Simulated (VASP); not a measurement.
## PrCuAs2: single point with PBE

PrCuAs2:

```xyz
4
Lattice="3.8992 0.0000 0.0000 -1.9496 3.3768 0.0000 0.0000 0.0000 6.5517" Properties=species:S:1:pos:R:3 pbc="T T T"
Pr    0.0000    0.0000    3.2758
Cu    0.0000    0.0000    0.0000
As    0.0000    2.2512    1.2400
As    1.9496    1.1256    5.3117
```

The cell was generated, and may not be a known phase.

```json
{"Program": "VASP 6.6.1", "Task": "single point", "Functional": "PBE", "Potentials or basis": "VASP PAW PBE potentials, release 64 (Pr_3, Cu, As), 4f in core", "Cutoff": "600 eV", "k mesh": "6 × 6 × 4", "Occupations": "gaussian, width 0.1 eV", "Spin": "no spin polarisation", "Dipole correction": "no", "Further INCAR settings": "ALGO = Normal; EDIFF = 1e-06; NBANDS = 24"}
```

- Pressure: 0.4 GPa
- Largest force: 0.010 eV/Å
- Band gap on the k mesh: zero (bands 16 and 17 overlap by 1.78 eV)

Forces on the atoms (eV/Å):
```
Pr   0.000  0.000  0.000
Cu   0.000  0.000  0.000
As   0.000  0.000 -0.010
As   0.000  0.000  0.010
```

Stress tensor (GPa, compression positive):
```
0.33 0.00 0.00
0.00 0.33 0.00
0.00 0.00 0.67
```

Levels at points of the mesh, in eV from the Fermi level:
```
           k point  band 12  band 13  band 14  band 15  band 16  band 17  band 18  band 19  band 20  band 21
(0.00, 0.00, 0.00)    -2.93    -0.07    -0.07     0.67     0.67     1.05     1.62     2.75     2.75     3.76
(0.50, 0.00, 0.00)    -2.89    -2.75    -1.47    -1.15    -0.99     0.02     0.73     4.16     4.78     5.18
(0.00, 0.00, 0.50)    -2.12    -1.99    -0.62    -0.62     1.28     1.28     1.77     2.22     2.22     4.88
(0.50, 0.00, 0.50)    -2.89    -2.61    -2.21    -2.10     0.17     1.02     1.37     3.00     3.93     4.45
```

Wall time 48 s on 1 thread of Intel(R) Xeon(R) Platinum 8488C (Sapphire Rapids), with other jobs on the host, peak memory 0.27 GiB.

Caveat: spin-orbit coupling is left out, which moves the levels of the heavy elements; the 4f electrons are frozen in the core, so they carry no moment and show no levels. Spin polarisation is off, so any magnetic state and its effect on volume and gap are missing.
